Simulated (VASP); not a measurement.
# GaN in VASP: single point with HSE06

Aim: the single point of GaN with HSE06.

Program: VASP 6.6.1. These are calculated values, not measurements. Logs are shortened: lines on timing, memory, paths and dates and some standing lists are left out, and cuts for length are marked.

## (1) The cell of the first run

The cell holds a slab with vacuum, 2 atoms: a = 3.148 Å, b = 3.148 Å, c = 21.320 Å, α = 90.00°, β = 90.00°, γ = 120.00°.

## (2) Single point, HSE06

File POSCAR:

```
GaN
1.0
    3.1478354560      0.0000000000      0.0000000000
   -1.5739177280      2.7261054719      0.0000000000
    0.0000000000      0.0000000000     21.3200000000
Ga N
1 1
Direct
    0.3333333333      0.6666666667      0.6388188184
    0.0000000000      0.0000000000      0.6406569268
```

File INCAR.step1:

```
ALGO = Normal
DIPOL = 0.5 0.5 0.640
EDIFF = 1E-5
ENCUT = 520
GGA = PE
GGA_COMPAT = False
IDIPOL = 3
ISIF = 2
ISMEAR = 0
LASPH = True
LDIPOL = True
LREAL = False
LWAVE = True
NBANDS = 16
NELM = 120
NELMDL = -8
PREC = Accurate
SIGMA = 0.04
```

File INCAR.step2:

```
ALGO = Normal
DIPOL = 0.5 0.5 0.640
EDIFF = 1E-6
ENCUT = 520
GGA = PE
GGA_COMPAT = False
HFSCREEN = 0.2079
IDIPOL = 3
ISIF = 2
ISMEAR = 0
ISTART = 1
LASPH = True
LCHARG = True
LDIPOL = True
LELF = True
LHFCALC = True
LREAL = False
LVACPOTAV = True
LVHAR = True
LWAVE = False
NBANDS = 16
NELM = 120
PREC = Accurate
PRECFOCK = Normal
SIGMA = 0.04
```

File KPOINTS:

```
k-points
0
Gamma
  6 6 1
```

Potentials or basis: VASP PAW PBE potentials, release 64 (Ga_d, N).

Run with:

```sh
cat potpaw_PBE.64/Ga_d/POTCAR potpaw_PBE.64/N/POTCAR > POTCAR
cp INCAR.step1 INCAR
mpirun -np 1 vasp_std > vasp.out
cp INCAR.step2 INCAR
mpirun -np 1 vasp_std > vasp.out
```

OUTCAR:

```text
EDIFF = 1E-6
   ENCUT = 520
   GGA = PE
   HFSCREEN = 0.2079
   ISIF = 2
   ISMEAR = 0
   ISTART = 1
   LASPH = True
   LHFCALC = True
   LREAL = False
   NELM = 120
   PREC = Accurate
   PRECFOCK = Normal

 ion  position               nearest neighbor table
   1  0.333  0.667  0.639-   2 1.82   2 1.82   2 1.82
   2  0.000  0.000  0.641-   1 1.82   1 1.82   1 1.82

  LATTYP: Found a hexagonal cell.
 ALAT       =     3.1478354560
 C/A-ratio  =     6.7729080182

  Lattice vectors:

 A1 = (   3.1478354560,   0.0000000000,   0.0000000000)
 A2 = (  -1.5739177280,   2.7261054719,   0.0000000000)
 A3 = (   0.0000000000,   0.0000000000,  21.3200000000)

Analysis of symmetry for initial positions (statically):
=====================================================================
 Subroutine PRICEL returns:
 Original cell was already a primitive cell.

 Routine SETGRP: Setting up the symmetry group for a
 hexagonal supercell.

 Subroutine GETGRP returns: Found  6 space group operations
 (whereof  6 operations were pure point group operations)
 out of a pool of 24 trial point group operations.

The static configuration has the point symmetry C_3v.

Analysis of symmetry for dynamics (positions and initial velocities):
=====================================================================
 Subroutine PRICEL returns:
 Original cell was already a primitive cell.

 Routine SETGRP: Setting up the symmetry group for a
 hexagonal supercell.

 Subroutine GETGRP returns: Found  6 space group operations
 (whereof  6 operations were pure point group operations)
 out of a pool of 24 trial point group operations.

The dynamic configuration has the point symmetry C_3v.

 Subroutine INISYM returns: Found  6 space group operations
 (whereof  6 operations are pure point group operations),
 and found     1 'primitive' translations

----------------------------------------------------------------------------------------

                                     Primitive cell

  volume of cell :     182.9540

  direct lattice vectors                    reciprocal lattice vectors
     3.147835456  0.000000000  0.000000000     0.317678612  0.183411832  0.000000000
    -1.573917728  2.726105472  0.000000000     0.000000000  0.366823665  0.000000000
     0.000000000  0.000000000 21.320000000     0.000000000  0.000000000  0.046904315

  length of vectors
     3.147835456  3.147835456 21.320000000     0.366823665  0.366823665  0.046904315

  position of ions in fractional coordinates (direct lattice)
     0.333333333  0.666666667  0.638818818
     0.000000000  0.000000000  0.640656927

  ion indices of the primitive-cell ions
   primitive index   ion index
                 1           1
                 2           2

----------------------------------------------------------------------------------------

 KPOINTS: k-points

Automatic generation of k-mesh.
 Grid dimensions read from file:
 generate k-points for:    6    6    1

 Generating k-lattice:

  Cartesian coordinates                     Fractional coordinates (reciprocal lattice)
     0.052946435  0.030568639  0.000000000     0.166666667  0.000000000  0.000000000
     0.000000000  0.061137277  0.000000000     0.000000000  0.166666667  0.000000000
     0.000000000  0.000000000  0.046904315     0.000000000  0.000000000  1.000000000

  Length of vectors
     0.061137277  0.061137277  0.046904315

  Shift w.r.t. Gamma in fractional coordinates (k-lattice)
     0.000000000  0.000000000  0.000000000

 Subroutine IBZKPT returns following result:
 ===========================================

 Found      7 irreducible k-points:

 Following reciprocal coordinates:
            Coordinates               Weight
  0.000000  0.000000  0.000000      1.000000
  0.166667  0.000000  0.000000      6.000000
  0.333333  0.000000  0.000000      6.000000
  0.500000  0.000000  0.000000      3.000000
  0.166667  0.166667  0.000000      6.000000
  0.333333  0.166667  0.000000     12.000000
  0.333333  0.333333  0.000000      2.000000
   k-points           NKPTS =      7   k-points in BZ     NKDIM =     36   number of bands    NBANDS=     16
   number of dos      NEDOS =    301   number of ions     NIONS =      2
   total plane-waves  NPLWV =  92160
   dimension x,y,z NGX =    24 NGY =   24 NGZ =  160
   dimension x,y,z NGXF=    48 NGYF=   48 NGZF=  320
   ions per type =               1   1
   NGX,Y,Z   is equivalent  to a cutoff of  12.68, 12.68, 12.48 a.u.
   NGXF,Y,Z  is equivalent  to a cutoff of  25.35, 25.35, 24.95 a.u.
 SYSTEM =  unknown system
   PREC   = accura    normal or accurate (medium, high low for compatibility)
   ISTART =      1    job   : 0-new  1-cont  2-samecut
   ICHARG =      0    charge: 1-file 2-atom 10-const
   ISPIN  =      1    spin polarized calculation?
   LNONCOLLINEAR =      F non collinear calculations
   LSORBIT =      F    spin-orbit coupling
   LASPH  =      T    aspherical Exc in radial PAW
   ENCUT  =  520.0 eV  38.22 Ry    6.18 a.u.   5.85  5.85 39.64*2*pi/ulx,y,z
   NELM   =    120;   NELMIN=  2; NELMDL=  0     # of ELM steps
   EDIFF  = 0.1E-05   stopping-criterion for ELM
   LREAL  =      F    real-space projection
   EDIFFG = 0.1E-04   stopping-criterion for IOM
   NSW    =      0    number of steps for IOM
   IBRION =     -1    ionic relax: 0-MD 1-quasi-New 2-CG
   NFREE  =      0    steps in history (QN), initial steepest desc. (CG)
   ISIF   =      2    stress and relaxation
   ISYM   =      3    0-nonsym 1-usesym 2-fastsym
   POTIM  = 0.5000    time-step for ionic-motion
   TEBEG  =    0.0;   TEEND  =   0.0 temperature during run
   PSTRESS=    0.0 pullay stress
   NELECT =      18.0000    total number of electrons
   NUPDOWN=      -1.0000    fix difference up-down
   EMIN   =  10.00;   EMAX   =-10.00  energy-range for DOS
   EFERMI =   0.00;   METHOD = LEGACY
   ISMEAR =     0;   SIGMA  =   0.04  broadening in eV -4-tet -1-fermi 0-gaus
   EFERMI_NEDOS =   21; number of points for ismear=-14 and -15
   IALGO  =     38    algorithm
   IMIX   =      1    mixing-type and parameters
     AMIX     =   0.40;   BMIX     =  1.00
     AMIX_MAG =   1.60;   BMIX_MAG =  1.00
  volume/ion in A,a.u.               =      91.48       617.32
  Fermi-wavevector in a.u.,A,eV,Ry     =   0.755762  1.428183  7.771324  0.571176
  Thomas-Fermi vector in A             =   1.853730
   LORBIT       =      0    0 simple, 1 ext, 2 COOP (PROOUT), +10 PAW based schemes
   GGA     = PE    functional components
   LHFCALC =     T    Hartree Fock is set to
   PRECFOCK=normal    Normal, Fast or Accurate (Low or Medium for compatibility)
   ENCUT4O =  -1.0   cutoff for four orbital integrals eV
   NKREDX  =     1    reduce k-point grid by
   NKREDY  =     1    reduce k-point grid by
   NKREDZ  =     1    reduce k-point grid by
   AEXX    =    0.2500 exact exchange contribution
   HFSCREEN=    0.2079 screening length (either q_TF or 0.3 A-1)
   HFSCREENC=   0.2079 screening length for correlation (either q_TF or 0.3 A-1)
   ENCUTFOCK=  -1.0 apply spherical cutoff to Coloumb kernel
   IVDW    =     0    specifies the selected vdW correction
   LEPSILON=     F    determine dielectric tensor
   LRPA    =     F    only Hartree local field effects (RPA)
 non-spin polarized calculation
 Gauss-broadening in eV      SIGMA  =   0.04
  energy-cutoff  :      520.00
  volume of cell :      182.95
 maximum number of plane-waves:      4952
 NGX is ok and might be reduce to    24
  NGX = 18; NGY = 18; NGZ =126

 number of electron      18.0000011 magnetization

 dipolmoment           0.000000      0.000000      0.013371 electrons x Angstroem

 Free energy of the ion-electron system (eV)
  ---------------------------------------------------
  ext. energy  EPLUGINS =         0.00000000
  ---------------------------------------------------
  free energy    TOTEN  =       -13.94591792 eV

  energy without entropy =      -13.94591792  energy(sigma->0) =      -13.94591792

 E-fermi :  -4.5070     XC(G=0):  -1.8773

 val. band max:       -4.7509797226   @ k =   0.3333   0.3333   0.0000
 cond. band min:      -1.0327849403   @ k =   0.0000   0.0000   0.0000
 fundamental gap:      3.7181947823
 Fermi energy:        -4.5070215959

 k-point     1 :       0.0000    0.0000    0.0000
  band No.  band energies     occupation
      1     -21.8822      2.00000
      2     -20.0621      2.00000
      3     -20.0621      2.00000
      4     -19.7926      2.00000
      5     -19.7926      2.00000
      6     -18.8561      2.00000
[... 8 lines left out ...]
     15       3.0592      0.00000
     16       3.5818      0.00000

 k-point     2 :       0.1667    0.0000    0.0000
  band No.  band energies     occupation
      1     -21.6856      2.00000
      2     -20.0618      2.00000
      3     -19.9806      2.00000
      4     -19.8282      2.00000
      5     -19.7975      2.00000
      6     -18.6638      2.00000
[... 8 lines left out ...]
     15       3.7437      0.00000
     16       3.8925      0.00000

 k-point     3 :       0.3333    0.0000    0.0000
  band No.  band energies     occupation
      1     -21.3782      2.00000
      2     -19.9978      2.00000
      3     -19.8964      2.00000
      4     -19.8197      2.00000
      5     -19.7974      2.00000
      6     -18.0195      2.00000
[... 8 lines left out ...]
     15       4.7227      0.00000
     16       4.9577      0.00000

 k-point     4 :       0.5000    0.0000    0.0000
  band No.  band energies     occupation
      1     -21.2812      2.00000
      2     -19.9439      2.00000
      3     -19.9246      2.00000
      4     -19.8148      2.00000
      5     -19.7176      2.00000
      6     -17.4337      2.00000
[... 8 lines left out ...]
     15       6.0646      0.00000
     16       6.2441      0.00000

 k-point     5 :       0.1667    0.1667    0.0000
  band No.  band energies     occupation
      1     -21.4347      2.00000
      2     -20.0492      2.00000
      3     -19.8747      2.00000
      4     -19.8460      2.00000
      5     -19.8081      2.00000
      6     -18.2201      2.00000
[... 8 lines left out ...]
     15       4.4354      0.00000
     16       4.9857      0.00000

 k-point     6 :       0.3333    0.1667    0.0000
  band No.  band energies     occupation
      1     -21.2532      2.00000
      2     -19.9915      2.00000
      3     -19.9148      2.00000
      4     -19.8292      2.00000
      5     -19.7343      2.00000
      6     -17.4241      2.00000
[... 8 lines left out ...]
     15       5.9485      0.00000
     16       6.1555      0.00000

 k-point     7 :       0.3333    0.3333    0.0000
  band No.  band energies     occupation
      1     -21.1840      2.00000
      2     -19.9988      2.00000
      3     -19.9106      2.00000
      4     -19.8521      2.00000
      5     -19.7268      2.00000
      6     -17.0149      2.00000
[... 8 lines left out ...]
     15       7.5691      0.00000
     16       7.6444      0.00000

------------------------ aborting loop because EDIFF is reached ----------------------------------------

  FORCE on cell =-STRESS in cart. coord.  units (eV):
  Direction    XX          YY          ZZ          XY          YZ          ZX
  --------------------------------------------------------------------------------------
  -------------------------------------------------------------------------------------
  Total        1.2030814      1.2030814     -0.0199893     -0.0000000      0.0000000      0.0000000
  in kB       10.5357076     10.5357076     -0.1750516     -0.0000000      0.0000000      0.0000000
  external PRESSURE =       6.9654545 kB  Pullay stress =       0.0000000 kB

 VOLUME and BASIS-vectors are now :
 -----------------------------------------------------------------------------
  energy-cutoff  :      520.00
  volume of cell :      182.95
      direct lattice vectors                 reciprocal lattice vectors
     3.147835456  0.000000000  0.000000000     0.317678612  0.183411832  0.000000000
    -1.573917728  2.726105472  0.000000000     0.000000000  0.366823665  0.000000000
     0.000000000  0.000000000 21.320000000     0.000000000  0.000000000  0.046904315

 POSITION                                       TOTAL-FORCE (eV/Angst)
 -----------------------------------------------------------------------------------
     -0.00000      1.81740     13.61962        -0.000000     -0.000000      0.180234
      0.00000      0.00000     13.65881         0.000000      0.000000     -0.180234
 -----------------------------------------------------------------------------------
    total drift:                               -0.000004      0.000004      0.000026

  FREE ENERGIE OF THE ION-ELECTRON SYSTEM (eV)
  ---------------------------------------------------
  free  energy   TOTEN  =       -13.9459179211 eV

  energy  without entropy=      -13.9459179211  energy(sigma->0) =      -13.94591792

 vacuum level on the upper side and lower side of the slab         1.385         1.100
```

Wall time 55 min (1 thread of Oxide Virtual Turin-like, shared host); peak memory 0.39 GiB.

Results:

```yaml
Free_energy: -13.9459 eV
Largest_force: 0.180 eV/Å
Band_gap_on_the_k_mesh: 3.72 eV (least direct gap 3.85 eV)
```

Forces on the atoms (eV/Å):
```
Ga   0.000  0.000  0.180
N    0.000  0.000 -0.180
```

Levels at points of the mesh, in eV from the valence-band top:
```csv
k point,band 7,band 8,band 9,band 10,band 11,band 12
"(0.00, 0.00, 0.00)",-2.94,-0.13,-0.13,3.72,5.58,5.81
"(0.50, 0.00, 0.00)",-6.56,-2.18,-0.39,6.12,7.13,9.71
```

Caveat: the PAW data sets were made with another functional, which shifts forces and pressure a little.
